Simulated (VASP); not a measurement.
The system is CsSnBr3.

```
CELL_PARAMETERS angstrom
5.84109 0.00000 0.00000
0.00000 5.84109 0.00000
0.00000 0.00000 5.84109
ATOMIC_POSITIONS crystal
Cs 0.00000 0.00000 0.00000
Sn 0.50000 0.50000 0.50000
Br 0.50000 0.00000 0.50000
Br 0.50000 0.50000 0.00000
Br 0.00000 0.50000 0.50000
```

Base run:

- Program: VASP 6.6.1
- Functional: PBE
- Potentials or basis: VASP PAW PBE potentials, release 64 (Cs_sv, Sn_d, Br)
- Cutoff: 500 eV
- k mesh: 4 × 4 × 4
- Occupations: fermi-dirac, width 0.02 eV
- Spin: no spin polarisation

Its results: band gap on the k mesh 0.50 eV; pressure 0.7 GPa.

The run is repeated on the same cell with these changes: functional from PBE to r2SCAN; cutoff from 500 eV to 550 eV; occupations from fermi-dirac, width 0.02 eV to gaussian, width 0.01 eV. What comes out?

Band gap on the k mesh 0.69 eV; pressure 0.0 GPa.

Caveats: semilocal functionals underestimate gaps, and a narrow one can read as zero; spin-orbit coupling is left out, which moves the levels of the heavy elements; the PAW data sets were made with another functional, which shifts forces and pressure a little (at least some runs).

A k mesh can miss the band edges.

Wall-clock times with 5 atoms in the input: PBE single point, 67 s; r2SCAN single point, 3.8 min. They ran on one MPI rank of AMD EPYC 7R13 (Zen 3). Launch command: `mpirun -np 1 vasp_std > vasp.out`. The times give a sense of scale, and aren't a controlled comparison. The hosts were shared with other jobs, which can slow a run.
